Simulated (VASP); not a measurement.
# Tb4WO (P4mm) in VASP: relaxation of cell and atoms with PBE

Aim: the relaxation of cell and atoms of Tb4WO with PBE.

Program: VASP 6.6.1. These are calculated values, not measurements. Logs are shortened: lines on timing, memory, paths and dates and some standing lists are left out, and cuts for length are marked.

## (1) The cell of the first run

The structure is tetragonal, space group P4mm (No. 99). The conventional cell has a = 3.472 Å, b = 3.472 Å, c = 10.127 Å, α = 90.00°, β = 90.00°, γ = 90.00°. Tb (site symmetry 4mm) has 4 O at 2.78 Å and 9 Tb at 2.99 to 3.47 Å within 3.7 Å. Tb (site symmetry 4mm) has 4 W at 2.65 Å and 9 Tb at 3.02 to 3.47 Å within 3.5 Å. Tb (site symmetry 4mm) has 1 W at 2.75 Å and 13 Tb at 2.93 to 3.47 Å within 3.6 Å. Within 3.9 Å of Tb (site symmetry 4mm) lie 13 Tb at 2.93 to 3.47 Å and 1 O at 3.00 Å. Within 3.5 Å of W (site symmetry 4mm) lie 5 Tb at 2.65 to 2.75 Å and 4 W at 3.47 Å. O (site symmetry 4mm) has 6 Tb at 2.78 to 3.77 Å and 4 O at 3.47 Å and 4 W at 3.71 Å within 3.8 Å.

The cell was generated, and may not be a known phase.

## (2) Relaxation of cell and atoms, PBE

Input file INCAR:

```
SYSTEM = Tb4WO
PREC = Accurate ; ENCUT = 600
EDIFF = 1E-7 ; ISMEAR = 0
SIGMA = 0.2 ; LREAL = .FALSE.
LASPH = .TRUE. ; NELM = 200
ALGO = Normal ; ISIF = 3
LWAVE = .FALSE. ; LCHARG = .FALSE.
GGA = PE ; IBRION = 2
NSW = 36 ; EDIFFG = -0.08
GGA_COMPAT = .FALSE. ; NELMIN = 4
LMAXMIX = 6
```

Input file KPOINTS:

```
Automatic mesh
0
G
  5 5 2
  0 0 0
```

Input file POSCAR:

```
Tb4WO
1.0
    3.4720075900      0.0000000000      0.0000000000
    0.0000000000      3.4720075900      0.0000000000
    0.0000000000      0.0000000000     10.1271401000
Tb W O
4 1 1
Direct
    0.5000000000      0.5000000000      0.2433270100
    0.0000000000      0.0000000000      0.7440829900
    0.5000000000      0.5000000000      0.9182549700
    0.0000000000      0.0000000000      0.0755200000
    0.5000000000      0.5000000000      0.6467160000
    0.0000000000      0.0000000000      0.3720980000
```

Potentials or basis: VASP PAW PBE potentials, release 64 (Tb_3, W_sv, O), 4f in core.

Started as:

```console
$ cat potpaw_PBE.64/Tb_3/POTCAR potpaw_PBE.64/W_sv/POTCAR potpaw_PBE.64/O/POTCAR > POTCAR
$ mpirun -np 1 vasp_std > vasp.out
```

OUTCAR:

```text
SYSTEM = Tb4WO
   PREC = Accurate
   ENCUT = 600
   EDIFF = 1E-7
   ISMEAR = 0
   LREAL = .FALSE.
   LASPH = .TRUE.
   NELM = 200
   ISIF = 3
   GGA = PE
   IBRION = 2
   NSW = 36
   EDIFFG = -0.08
   NELMIN = 4

 ion  position               nearest neighbor table
   1  0.500  0.500  0.243-   6 2.78   6 2.78   6 2.78   6 2.78   4 2.99   4 2.99   4 2.99   4 2.99
                             3 3.29
   2  0.000  0.000  0.744-   5 2.65   5 2.65   5 2.65   5 2.65   3 3.02   3 3.02   3 3.02   3 3.02
                             4 3.36
   3  0.500  0.500  0.918-   5 2.75   4 2.93   4 2.93   4 2.93   4 2.93   2 3.02   2 3.02   2 3.02
                             2 3.02   1 3.29
   4  0.000  0.000  0.076-   3 2.93   3 2.93   3 2.93   3 2.93   1 2.99   1 2.99   1 2.99   1 2.99
                             2 3.36
   5  0.500  0.500  0.647-   2 2.65   2 2.65   2 2.65   2 2.65   3 2.75
   6  0.000  0.000  0.372-   1 2.78   1 2.78   1 2.78   1 2.78

  LATTYP: Found a simple tetragonal cell.
 ALAT       =     3.4720075900
 C/A-ratio  =     2.9167966479

  Lattice vectors:

 A1 = (   3.4720075900,   0.0000000000,   0.0000000000)
 A2 = (   0.0000000000,   3.4720075900,   0.0000000000)
 A3 = (   0.0000000000,   0.0000000000,  10.1271401000)

Analysis of symmetry for initial positions (statically):
=====================================================================
 Subroutine PRICEL returns:
 Original cell was already a primitive cell.

 Routine SETGRP: Setting up the symmetry group for a
 simple tetragonal supercell.

 Subroutine GETGRP returns: Found  8 space group operations
 (whereof  8 operations were pure point group operations)
 out of a pool of 16 trial point group operations.

The static configuration has the point symmetry C_4v.

Analysis of symmetry for dynamics (positions and initial velocities):
=====================================================================
 Subroutine PRICEL returns:
 Original cell was already a primitive cell.

 Routine SETGRP: Setting up the symmetry group for a
 simple tetragonal supercell.

 Subroutine GETGRP returns: Found  8 space group operations
 (whereof  8 operations were pure point group operations)
 out of a pool of 16 trial point group operations.

The dynamic configuration has the point symmetry C_4v.

 Subroutine INISYM returns: Found  8 space group operations
 (whereof  8 operations are pure point group operations),
 and found     1 'primitive' translations

----------------------------------------------------------------------------------------

                                     Primitive cell

  volume of cell :     122.0810

  direct lattice vectors                    reciprocal lattice vectors
     3.472007590  0.000000000  0.000000000     0.288017804  0.000000000  0.000000000
     0.000000000  3.472007590  0.000000000     0.000000000  0.288017804  0.000000000
     0.000000000  0.000000000 10.127140100     0.000000000  0.000000000  0.098744561

  length of vectors
     3.472007590  3.472007590 10.127140100     0.288017804  0.288017804  0.098744561

  position of ions in fractional coordinates (direct lattice)
     0.500000000  0.500000000  0.243327010
     0.000000000  0.000000000  0.744082990
     0.500000000  0.500000000  0.918254970
     0.000000000  0.000000000  0.075520000
     0.500000000  0.500000000  0.646716000
     0.000000000  0.000000000  0.372098000

  ion indices of the primitive-cell ions
   primitive index   ion index
                 1           1
                 2           2
                 3           3
                 4           4
                 5           5
                 6           6

----------------------------------------------------------------------------------------

 KPOINTS: Automatic mesh

Automatic generation of k-mesh.
 Grid dimensions read from file:
 generate k-points for:    5    5    2

 Generating k-lattice:

  Cartesian coordinates                     Fractional coordinates (reciprocal lattice)
     0.057603561  0.000000000  0.000000000     0.200000000  0.000000000  0.000000000
     0.000000000  0.057603561  0.000000000     0.000000000  0.200000000  0.000000000
     0.000000000  0.000000000  0.049372280     0.000000000  0.000000000  0.500000000

  Length of vectors
     0.057603561  0.057603561  0.049372280

  Shift w.r.t. Gamma in fractional coordinates (k-lattice)
     0.000000000  0.000000000  0.000000000

 Subroutine IBZKPT returns following result:
 ===========================================

 Found     12 irreducible k-points:

 Following reciprocal coordinates:
            Coordinates               Weight
  0.000000  0.000000  0.000000      1.000000
  0.200000  0.000000  0.000000      4.000000
  0.400000  0.000000  0.000000      4.000000
  0.200000  0.200000  0.000000      4.000000
  0.400000  0.200000  0.000000      8.000000
  0.400000  0.400000  0.000000      4.000000
  0.000000  0.000000  0.500000      1.000000
  0.200000  0.000000  0.500000      4.000000
  0.400000  0.000000  0.500000      4.000000
  0.200000  0.200000  0.500000      4.000000
  0.400000  0.200000  0.500000      8.000000
  0.400000  0.400000  0.500000      4.000000
   k-points           NKPTS =     12   k-points in BZ     NKDIM =     12   number of bands    NBANDS=     33
   number of dos      NEDOS =    301   number of ions     NIONS =      6
   total plane-waves  NPLWV =  65856
   dimension x,y,z NGX =    28 NGY =   28 NGZ =   84
   dimension x,y,z NGXF=    56 NGYF=   56 NGZF=  168
   ions per type =               4   1   1
   NGX,Y,Z   is equivalent  to a cutoff of  13.41, 13.41, 13.79 a.u.
   NGXF,Y,Z  is equivalent  to a cutoff of  26.81, 26.81, 27.58 a.u.
 SYSTEM =  Tb4WO
   PREC   = accura    normal or accurate (medium, high low for compatibility)
   ISTART =      0    job   : 0-new  1-cont  2-samecut
   ICHARG =      2    charge: 1-file 2-atom 10-const
   ISPIN  =      1    spin polarized calculation?
   LNONCOLLINEAR =      F non collinear calculations
   LSORBIT =      F    spin-orbit coupling
   LASPH  =      T    aspherical Exc in radial PAW
   ENCUT  =  600.0 eV  44.10 Ry    6.64 a.u.   6.93  6.93 20.23*2*pi/ulx,y,z
   NELM   =    200;   NELMIN=  4; NELMDL= -5     # of ELM steps
   EDIFF  = 0.1E-06   stopping-criterion for ELM
   LREAL  =      F    real-space projection
   EDIFFG = -.8E-01   stopping-criterion for IOM
   NSW    =     36    number of steps for IOM
   IBRION =      2    ionic relax: 0-MD 1-quasi-New 2-CG
   NFREE  =      1    steps in history (QN), initial steepest desc. (CG)
   ISIF   =      3    stress and relaxation
   ISYM   =      2    0-nonsym 1-usesym 2-fastsym
   POTIM  = 0.5000    time-step for ionic-motion
   TEBEG  =    0.0;   TEEND  =   0.0 temperature during run
   PSTRESS=    0.0 pullay stress
   NELECT =      56.0000    total number of electrons
   NUPDOWN=      -1.0000    fix difference up-down
   EMIN   =  10.00;   EMAX   =-10.00  energy-range for DOS
   EFERMI =   0.00;   METHOD = LEGACY
   ISMEAR =     0;   SIGMA  =   0.20  broadening in eV -4-tet -1-fermi 0-gaus
   EFERMI_NEDOS =   21; number of points for ismear=-14 and -15
   IALGO  =     38    algorithm
   IMIX   =      4    mixing-type and parameters
     AMIX     =   0.40;   BMIX     =  1.00
     AMIX_MAG =   1.60;   BMIX_MAG =  1.00
  volume/ion in A,a.u.               =      20.35       137.31
  Fermi-wavevector in a.u.,A,eV,Ry     =   1.262568  2.385908 21.688748  1.594078
  Thomas-Fermi vector in A             =   2.395970
   LORBIT       =      0    0 simple, 1 ext, 2 COOP (PROOUT), +10 PAW based schemes
   GGA     = PE    functional components
   LHFCALC =     F    Hartree Fock is set to
   AEXX    =    0.0000 exact exchange contribution
   IVDW    =     0    specifies the selected vdW correction
   LEPSILON=     F    determine dielectric tensor
   LRPA    =     F    only Hartree local field effects (RPA)
 conjugate gradient relaxation of ions
 non-spin polarized calculation
 Gauss-broadening in eV      SIGMA  =   0.20
  energy-cutoff  :      600.00
  volume of cell :      122.08
 maximum number of plane-waves:      4112
 NGX is ok and might be reduce to    28
   NGX = 13   NGY = 13   NGZ = 41

--------------------------------------- Ionic step        1  -------------------------------------------

 number of electron      56.0000000 magnetization

 Free energy of the ion-electron system (eV)
  ---------------------------------------------------
  ext. energy  EPLUGINS =         0.00000000
  ---------------------------------------------------
  free energy    TOTEN  =       -30.78108416 eV

  energy without entropy =      -30.65824401  energy(sigma->0) =      -30.71966409

------------------------ aborting loop because EDIFF is reached ----------------------------------------

  FORCE on cell =-STRESS in cart. coord.  units (eV):
  Direction    XX          YY          ZZ          XY          YZ          ZX
  --------------------------------------------------------------------------------------
  -------------------------------------------------------------------------------------
  Total       15.9905339     15.9905339     13.5903470      0.0000000      0.0000000      0.0000000
  in kB      209.8579354    209.8579354    178.3581582      0.0000000      0.0000000      0.0000000
  external PRESSURE =     199.3580097 kB  Pullay stress =       0.0000000 kB
[... 67 lines left out ...]
--------------------------------------- Ionic step        3  -------------------------------------------

 number of electron      56.0000000 magnetization

 E-fermi :   3.0782     XC(G=0):  -9.8218

 val. band max:        3.0713649507   @ k =   0.2000   0.2000   0.5000
 cond. band min:       3.1467882206   @ k =   0.2000   0.2000   0.0000
 fundamental gap:      0.0754232699
 Fermi energy:         3.0782047347

 k-point     1 :       0.0000    0.0000    0.0000
  band No.  band energies     occupation
      1     -70.5277      2.00000
      2     -34.7322      2.00000
      3     -34.6972      2.00000
      4     -34.6972      2.00000
      5     -20.2804      2.00000
      6     -20.1830      2.00000
[... 454 lines left out ...]
  FREE ENERGIE OF THE ION-ELECTRON SYSTEM (eV)
  ---------------------------------------------------
  free  energy   TOTEN  =       -34.3533091470 eV

  energy  without entropy=      -34.1814500185  energy(sigma->0) =      -34.26737958

 E-fermi :   3.3683     XC(G=0):  -9.9958

 val. band max:        3.3577801608   @ k =   0.0000   0.0000   0.0000
 cond. band min:       3.3759259622   @ k =   0.4000   0.4000   0.0000
 fundamental gap:      0.0181458014
 Fermi energy:         3.3682598489

 k-point     1 :       0.0000    0.0000    0.0000
  band No.  band energies     occupation
      1     -70.1047      2.00000
      2     -34.3217      2.00000
      3     -34.2950      2.00000
      4     -34.2950      2.00000
      5     -20.0372      2.00000
      6     -19.9227      2.00000
[... 421 lines left out ...]
     32       4.2364      0.00000
     33       4.7926      0.00000

[... ionic steps 4 to 15 ...]

--------------------------------------- Ionic step       16  -------------------------------------------

 number of electron      56.0000000 magnetization

------------------------ aborting loop because EDIFF is reached ----------------------------------------
[... 75 lines left out ...]
--------------------------------------- Ionic step       18  -------------------------------------------

 number of electron      56.0000004 magnetization

 Free energy of the ion-electron system (eV)
  ---------------------------------------------------
  ext. energy  EPLUGINS =         0.00000000
  ---------------------------------------------------
  free energy    TOTEN  =       -38.11173799 eV

  energy without entropy =      -37.97306971  energy(sigma->0) =      -38.04240385

 E-fermi :   4.0827     XC(G=0): -10.3406

 val. band max:        4.0825298758   @ k =   0.4000   0.0000   0.5000
 cond. band min:       4.0878246625   @ k =   0.2000   0.2000   0.5000
 fundamental gap:      0.0052947867
 Fermi energy:         4.0826571794

 k-point     1 :       0.0000    0.0000    0.0000
  band No.  band energies     occupation
      1     -69.1161      2.00000
      2     -33.3858      2.00000
      3     -33.3858      2.00000
      4     -33.3831      2.00000
      5     -19.2364      2.00000
      6     -19.0827      2.00000
[... 454 lines left out ...]
  FREE ENERGIE OF THE ION-ELECTRON SYSTEM (eV)
  ---------------------------------------------------
  free  energy   TOTEN  =       -38.1117379904 eV

  energy  without entropy=      -37.9730697121  energy(sigma->0) =      -38.04240385

 reached required accuracy - stopping structural energy minimisation
```

Wall time 19 min (1 thread of AMD EPYC 7R43 (Zen 3), shared host); peak memory 0.25 GiB.

What came out:

- Free energy: -38.1117 eV
- Relaxed volume: 24.70 Å³/atom
- Relaxed cell: a = 3.645 Å, b = 3.645 Å, c = 11.158 Å, α = 90.00°, β = 90.00°, γ = 90.00°
- Space group after relaxing (to 0.1 Å): P4mm (No. 99)
- Energy gained by relaxing: 1221.8 meV/atom
- Ionic steps: 18
- Pressure after relaxing: 0.0 GPa
- Largest force after relaxing: 0.053 eV/Å
- Band gap on the k mesh: zero (bands 28 and 29 overlap by 0.30 eV)

Forces on the atoms (eV/Å):
```
Tb   0.000  0.000 -0.024
Tb   0.000  0.000  0.003
Tb   0.000  0.000 -0.053
Tb   0.000  0.000  0.031
W    0.000  0.000  0.038
O    0.000  0.000  0.005
```

Stress tensor (GPa, compression positive):
```
-0.05  0.00  0.00
 0.00 -0.05  0.00
 0.00  0.00  0.15
```

Step by step:
| step | energy change (eV) | largest force (eV/Å) | pressure (GPa) | volume (Å³) |
| --- | --- | --- | --- | --- |
| 1 | 0.0000 | 6.9993 | 19.94 | 122.08 |
| 2 | -3.5059 | 2.7069 | -6.16 | 172.48 |
| 3 | -3.5722 | 3.2003 | -4.07 | 164.34 |
| 4 | -4.8662 | 2.4602 | -3.35 | 158.30 |
| 5 | -6.6138 | 1.5674 | 1.87 | 144.08 |
| 6 | -6.6429 | 2.1030 | 3.86 | 141.09 |
| 7 | -6.7714 | 2.4729 | -0.53 | 153.50 |
| 8 | -6.9119 | 1.2772 | 0.49 | 148.33 |
| 9 | -7.1128 | 0.7624 | -0.96 | 150.20 |
| 10 | -7.1722 | 0.8750 | -2.16 | 151.98 |
| 11 | -7.2479 | 0.3330 | 1.04 | 145.15 |
| 12 | -7.2500 | 0.3801 | 0.57 | 146.06 |
| 13 | -7.2839 | 0.2823 | 0.41 | 146.69 |
| 14 | -7.3214 | 0.2686 | 0.17 | 148.26 |
| 15 | -7.3280 | 0.1019 | -0.47 | 149.30 |
| 16 | -7.3281 | 0.1030 | -0.44 | 149.25 |
| 17 | -7.3295 | 0.1088 | 0.32 | 147.55 |
| 18 | -7.3307 | 0.0532 | 0.01 | 148.23 |

Final structure:
```xyz
6
Lattice="3.6448 0.0000 0.0000 0.0000 3.6448 0.0000 0.0000 0.0000 11.1581" Properties=species:S:1:pos:R:3 pbc="T T T"
Tb    1.8224    1.8224    3.9882
Tb    0.0000    0.0000    7.8154
Tb    1.8224    1.8224   10.0462
Tb    0.0000    0.0000    1.3186
W     1.8224    1.8224    6.8015
O     0.0000    0.0000    3.5043
```

Caveat: the k points lie up to 0.34 Å⁻¹ apart in the final cell; the volume moved by over 15 % at a fixed basis, so the end points are rough; spin-orbit coupling is left out, which moves the levels of the heavy elements; the 4f electrons are frozen in the core, so they carry no moment and show no levels; the run has no spin polarisation; the relaxation stopped at a loose force limit of 0.08 eV/Å, so its end isn't a converged minimum.
